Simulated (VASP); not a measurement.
# SiF (Cmmm) in VASP: notebook, part 2 of 2

VASP 6.6.1.

## Step 3: Single point, PBE

This run uses another cell than the first one, of 16.98 Å³/atom.

INCAR

```
SYSTEM = SiF
PREC     = Accurate       ! precision mode
ENCUT    = 600            ! plane-wave cutoff, eV
EDIFF    = 1E-6           ! SCF threshold, eV
ISMEAR   = 0              ! smearing method
SIGMA    = 0.2            ! smearing width, eV
LREAL    = .FALSE.        ! projectors in reciprocal space
LASPH    = .TRUE.         ! aspherical terms in the spheres
NELM     = 120            ! most SCF steps
ALGO     = Normal         ! electronic algorithm
ISIF     = 2              ! what is computed and relaxed
LWAVE    = .FALSE.        ! write WAVECAR
LCHARG   = .FALSE.        ! write CHGCAR
GGA      = PE             ! functional
NBANDS   = 12             ! bands
GGA_COMPAT= .FALSE.
```

KPOINTS

```
regular mesh
0
G
  6 6 7
  0 0 0
```

POSCAR

```
SiF
1.0
    1.9025176605     -3.6687169823      0.0000000000
    1.9025176605      3.6687169823      0.0000000000
    0.0000000000      0.0000000000      2.4324302640
Si F
1 1
Direct
    0.5000000000      0.5000000000      0.0000000000
    0.0000000000      0.0000000000      0.0000000000
```

Potentials or basis: VASP PAW PBE potentials, release 64 (Si, F).

On the command line:

```console
cat potpaw_PBE.64/Si/POTCAR potpaw_PBE.64/F/POTCAR > POTCAR
mpirun -np 1 vasp_std > vasp.out
```

OUTCAR:

```text
SYSTEM = SiF
   PREC = Accurate
   ENCUT = 600
   EDIFF = 1E-6
   ISMEAR = 0
   LREAL = .FALSE.
   LASPH = .TRUE.
   NELM = 120
   ISIF = 2
   GGA = PE

 ion  position               nearest neighbor table
   1  0.500  0.500  0.000-   2 1.90   2 1.90
   2  0.000  0.000  0.000-   1 1.90   1 1.90

  LATTYP: Found a base centered orthorhombic cell.
 ALAT       =     3.8050353210
 B/A-ratio  =     1.9283484503
 C/A-ratio  =     0.6392661457

  Lattice vectors:

 A1 = (   1.9025176605,  -3.6687169823,   0.0000000000)
 A2 = (   1.9025176605,   3.6687169823,   0.0000000000)
 A3 = (   0.0000000000,   0.0000000000,   2.4324302640)

Analysis of symmetry for initial positions (statically):
=====================================================================
 Subroutine PRICEL returns:
 Original cell was already a primitive cell.

 Routine SETGRP: Setting up the symmetry group for a
 base centered orthorhombic supercell.

 Subroutine GETGRP returns: Found  8 space group operations
 (whereof  8 operations were pure point group operations)
 out of a pool of  8 trial point group operations.

The static configuration has the point symmetry D_2h.

Analysis of symmetry for dynamics (positions and initial velocities):
=====================================================================
 Subroutine PRICEL returns:
 Original cell was already a primitive cell.

 Routine SETGRP: Setting up the symmetry group for a
 base centered orthorhombic supercell.

 Subroutine GETGRP returns: Found  8 space group operations
 (whereof  8 operations were pure point group operations)
 out of a pool of  8 trial point group operations.

The dynamic configuration has the point symmetry D_2h.

 Subroutine INISYM returns: Found  8 space group operations
 (whereof  8 operations are pure point group operations),
 and found     1 'primitive' translations

----------------------------------------------------------------------------------------

                                     Primitive cell

  volume of cell :      33.9557

  direct lattice vectors                    reciprocal lattice vectors
     1.902517661 -3.668716982  0.000000000     0.262809650 -0.136287428  0.000000000
     1.902517661  3.668716982  0.000000000     0.262809650  0.136287428  0.000000000
     0.000000000  0.000000000  2.432430264     0.000000000  0.000000000  0.411111478

  length of vectors
     4.132681665  4.132681665  2.432430264     0.296045900  0.296045900  0.411111478

  position of ions in fractional coordinates (direct lattice)
     0.500000000  0.500000000  0.000000000
     0.000000000  0.000000000  0.000000000

  ion indices of the primitive-cell ions
   primitive index   ion index
                 1           1
                 2           2

----------------------------------------------------------------------------------------

 KPOINTS: regular mesh

Automatic generation of k-mesh.
 Grid dimensions read from file:
 generate k-points for:    6    6    7

 Generating k-lattice:

  Cartesian coordinates                     Fractional coordinates (reciprocal lattice)
     0.043801608 -0.022714571  0.000000000     0.166666667 -0.000000000  0.000000000
     0.043801608  0.022714571  0.000000000    -0.000000000  0.166666667  0.000000000
     0.000000000  0.000000000  0.058730211     0.000000000  0.000000000  0.142857143

  Length of vectors
     0.049340983  0.049340983  0.058730211

  Shift w.r.t. Gamma in fractional coordinates (k-lattice)
     0.000000000  0.000000000  0.000000000

 Subroutine IBZKPT returns following result:
 ===========================================

 Found     52 irreducible k-points:

 Following reciprocal coordinates:
            Coordinates               Weight
  0.000000  0.000000  0.000000      1.000000
  0.166667  0.000000  0.000000      4.000000
  0.333333  0.000000  0.000000      4.000000
  0.500000  0.000000  0.000000      2.000000
  0.166667  0.166667  0.000000      2.000000
  0.333333  0.166667  0.000000      4.000000
[... 16 lines left out ...]
  0.333333  0.333333  0.142857      4.000000
  0.500000  0.333333  0.142857      8.000000
 [... further k-points ...]
   k-points           NKPTS =     52   k-points in BZ     NKDIM =     52   number of bands    NBANDS=     12
   number of dos      NEDOS =    301   number of ions     NIONS =      2
   total plane-waves  NPLWV =  25920
   dimension x,y,z NGX =    36 NGY =   36 NGZ =   20
   dimension x,y,z NGXF=    72 NGYF=   72 NGZF=   40
   ions per type =               1   1
   NGX,Y,Z   is equivalent  to a cutoff of  14.48, 14.48, 13.67 a.u.
   NGXF,Y,Z  is equivalent  to a cutoff of  28.96, 28.96, 27.34 a.u.
 SYSTEM =  SiF
   PREC   = accura    normal or accurate (medium, high low for compatibility)
   ISTART =      0    job   : 0-new  1-cont  2-samecut
   ICHARG =      2    charge: 1-file 2-atom 10-const
   ISPIN  =      1    spin polarized calculation?
   LNONCOLLINEAR =      F non collinear calculations
   LSORBIT =      F    spin-orbit coupling
   LASPH  =      T    aspherical Exc in radial PAW
   ENCUT  =  600.0 eV  44.10 Ry    6.64 a.u.   8.25  8.25  4.86*2*pi/ulx,y,z
   NELM   =    120;   NELMIN=  2; NELMDL= -5     # of ELM steps
   EDIFF  = 0.1E-05   stopping-criterion for ELM
   LREAL  =      F    real-space projection
   EDIFFG = 0.1E-04   stopping-criterion for IOM
   NSW    =      0    number of steps for IOM
   IBRION =     -1    ionic relax: 0-MD 1-quasi-New 2-CG
   NFREE  =      0    steps in history (QN), initial steepest desc. (CG)
   ISIF   =      2    stress and relaxation
   ISYM   =      2    0-nonsym 1-usesym 2-fastsym
   POTIM  = 0.5000    time-step for ionic-motion
   TEBEG  =    0.0;   TEEND  =   0.0 temperature during run
   PSTRESS=    0.0 pullay stress
   NELECT =      11.0000    total number of electrons
   NUPDOWN=      -1.0000    fix difference up-down
   EMIN   =  10.00;   EMAX   =-10.00  energy-range for DOS
   EFERMI =   0.00;   METHOD = LEGACY
   ISMEAR =     0;   SIGMA  =   0.20  broadening in eV -4-tet -1-fermi 0-gaus
   EFERMI_NEDOS =   21; number of points for ismear=-14 and -15
   IALGO  =     38    algorithm
   IMIX   =      4    mixing-type and parameters
     AMIX     =   0.40;   BMIX     =  1.00
     AMIX_MAG =   1.60;   BMIX_MAG =  1.00
  volume/ion in A,a.u.               =      16.98       114.57
  Fermi-wavevector in a.u.,A,eV,Ry     =   1.124349  2.124712 17.199962  1.264162
  Thomas-Fermi vector in A             =   2.261021
   LORBIT       =      0    0 simple, 1 ext, 2 COOP (PROOUT), +10 PAW based schemes
   GGA     = PE    functional components
   LHFCALC =     F    Hartree Fock is set to
   AEXX    =    0.0000 exact exchange contribution
   IVDW    =     0    specifies the selected vdW correction
   LEPSILON=     F    determine dielectric tensor
   LRPA    =     F    only Hartree local field effects (RPA)
 non-spin polarized calculation
 Gauss-broadening in eV      SIGMA  =   0.20
  energy-cutoff  :      600.00
  volume of cell :       33.96
 maximum number of plane-waves:      1151
 NGX is ok and might be reduce to    36
   NGX = 17   NGY = 17   NGZ =  9

 number of electron      11.0000000 magnetization

 Free energy of the ion-electron system (eV)
  ---------------------------------------------------
  ext. energy  EPLUGINS =         0.00000000
  ---------------------------------------------------
  free energy    TOTEN  =        -9.12155823 eV

  energy without entropy =       -9.10841428  energy(sigma->0) =       -9.11498625

 E-fermi :   3.8392     XC(G=0):  -8.9011

 val. band max:        3.8232007475   @ k =   0.1667   0.0000   0.0000
 cond. band min:       3.9596101811   @ k =   0.3333   0.3333   0.2857
 fundamental gap:      0.1364094336
 Fermi energy:         3.8392455666

 k-point     1 :       0.0000    0.0000    0.0000
  band No.  band energies     occupation
      1     -22.0066      2.00000
      2      -5.7820      2.00000
      3      -4.6164      2.00000
      4      -2.8738      2.00000
      5      -0.8378      2.00000
      6       4.5771      0.00000
      7       7.6311      0.00000
      8      10.8672      0.00000
      9      10.8777      0.00000
     10      16.2743      0.00000
     11      16.5820      0.00000
     12      17.6347      0.00000
[... 331 lines left out ...]
 k-point    24 :       0.5000    0.3333    0.1429
  band No.  band energies     occupation
      1     -21.8540      2.00000
      2      -6.5345      2.00000
      3      -3.3162      2.00000
      4      -2.7066      2.00000
      5      -1.1473      2.00000
      6       2.9809      2.00000
      7       8.7988      0.00000
      8      11.2544      0.00000
      9      13.4393      0.00000
     10      15.6649      0.00000
     11      16.5389      0.00000
     12      18.4526      0.00000

 [... further k-points ...]
[... 5 lines left out ...]
  --------------------------------------------------------------------------------------
  -------------------------------------------------------------------------------------
  Total        0.0115742      0.0976556     -0.0255418     -0.0000000      0.0000000      0.0000000
  in kB        0.5461185      4.6078106     -1.2051706     -0.0000000      0.0000000      0.0000000
  external PRESSURE =       1.3162528 kB  Pullay stress =       0.0000000 kB

 VOLUME and BASIS-vectors are now :
 -----------------------------------------------------------------------------
  energy-cutoff  :      600.00
  volume of cell :       33.96
      direct lattice vectors                 reciprocal lattice vectors
     1.902517661 -3.668716982  0.000000000     0.262809650 -0.136287428  0.000000000
     1.902517661  3.668716982  0.000000000     0.262809650  0.136287428  0.000000000
     0.000000000  0.000000000  2.432430264     0.000000000  0.000000000  0.411111478

 POSITION                                       TOTAL-FORCE (eV/Angst)
 -----------------------------------------------------------------------------------
      1.90252      0.00000      0.00000         0.000000     -0.000000      0.000000
      0.00000      0.00000      0.00000         0.000000      0.000000      0.000000
 -----------------------------------------------------------------------------------
    total drift:                               -0.000000      0.000000     -0.000000

  FREE ENERGIE OF THE ION-ELECTRON SYSTEM (eV)
  ---------------------------------------------------
  free  energy   TOTEN  =        -9.1215582260 eV

  energy  without entropy=       -9.1084142766  energy(sigma->0) =       -9.11498625
```

It took 7.9 s on 1 thread of Intel Xeon 6975P-C (Granite Rapids), shared host; peak memory 0.16 GiB.

What came out:

| Quantity | Value |
| --- | --- |
| Free energy | -9.1216 eV |
| Pressure | 0.1 GPa |
| Band gap on the k mesh | zero (an odd number of electrons rules out a gap without spin polarisation) |

Stress tensor (GPa, compression positive):
```
 0.05  0.00  0.00
 0.00  0.46  0.00
 0.00  0.00 -0.12
```

Levels at points of the mesh, in eV from the Fermi level:
| k point | band 4 | band 5 | band 6 | band 7 | band 8 | band 9 |
| --- | --- | --- | --- | --- | --- | --- |
| (0.00, 0.00, 0.00) | -6.71 | -4.68 | 0.74 | 3.79 | 7.03 | 7.04 |
| (0.50, 0.00, 0.00) | -4.66 | -3.91 | -1.68 | 2.44 | 5.68 | 10.75 |
| (0.50, 0.50, 0.00) | -7.49 | -4.67 | -1.12 | 5.94 | 9.79 | 10.68 |

Caveat: the k points lie up to 0.37 Å⁻¹ apart, too coarse for converged energies and pressures of a metal; an odd number of electrons without spin polarisation forces a metal; a magnetic or distorted state may lie lower.
